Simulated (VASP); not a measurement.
Wanted: the native input for a VASP 6.6.1 run.

- Task: single point
- Functional: PBEsol
- Potentials or basis: VASP PAW PBE potentials, release 64 (Ta_pv, As)
- Cutoff: 520 eV
- k mesh: 6 × 6 × 6
- Occupations: fermi-dirac, width 0.1 eV
- Spin: no spin polarisation
- Dipole correction: no
- Further INCAR settings: ALGO = Normal; EDIFF = 1e-06; NBANDS = 48

The structure of Ta5As4 lies in POSCAR:

```
Ta5As4
1.0
    0.0000000000      0.0000000000      3.4391850000
    4.9124410000     -4.9124410000      1.7195930000
    4.9124410000      4.9124410000     -1.7195930000
Ta As
5 4
Direct
    0.0000000000      0.0000000000      0.0000000000
    0.3682000000      0.9368000000      0.6732000000
    0.3050000000      0.3268000000      0.9368000000
    0.6318000000      0.0632000000      0.3268000000
    0.6950000000      0.6732000000      0.0632000000
    0.2840000000      0.7678000000      0.3358000000
    0.0518000000      0.6642000000      0.7678000000
    0.7160000000      0.2322000000      0.6642000000
    0.9482000000      0.3358000000      0.2322000000
```

One way to write it, as run:

INCAR

```
ALGO = Normal ; EDIFF = 1E-6
ENCUT = 520 ; GGA = PS
ISIF = 2 ; ISMEAR = -1
LASPH = True ; LCHARG = False
LREAL = False ; LWAVE = False
NBANDS = 48 ; NELM = 60
PREC = Accurate ; SIGMA = 0.1
```

KPOINTS

```
k-points
0
Gamma
  6 6 6
```

Potentials or basis: VASP PAW PBE potentials, release 64 (Ta_pv, As).

Command:

```sh
$ cat potpaw_PBE.64/Ta_pv/POTCAR potpaw_PBE.64/As/POTCAR > POTCAR
$ mpirun -np 1 vasp_std > vasp.out
```

Results of the run:

```json
{
  "Pressure": "-2.5 GPa",
  "Largest force": "0.147 eV/Å",
  "Band gap on the k mesh": "zero (an odd number of electrons rules out a gap without spin polarisation)"
}
```

Caveat: the PAW data sets were made with another functional, which shifts forces and pressure a little; spin-orbit coupling is left out, which moves the levels of the heavy elements; an odd number of electrons without spin polarisation forces a metal; a magnetic or distorted state may lie lower.

Wall time 6.5 min on 1 thread of Intel(R) Xeon(R) Platinum 8259CL CPU @ 2.50GHz (Skylake/Cascade Lake) (shared host), peak memory 0.4 GiB.
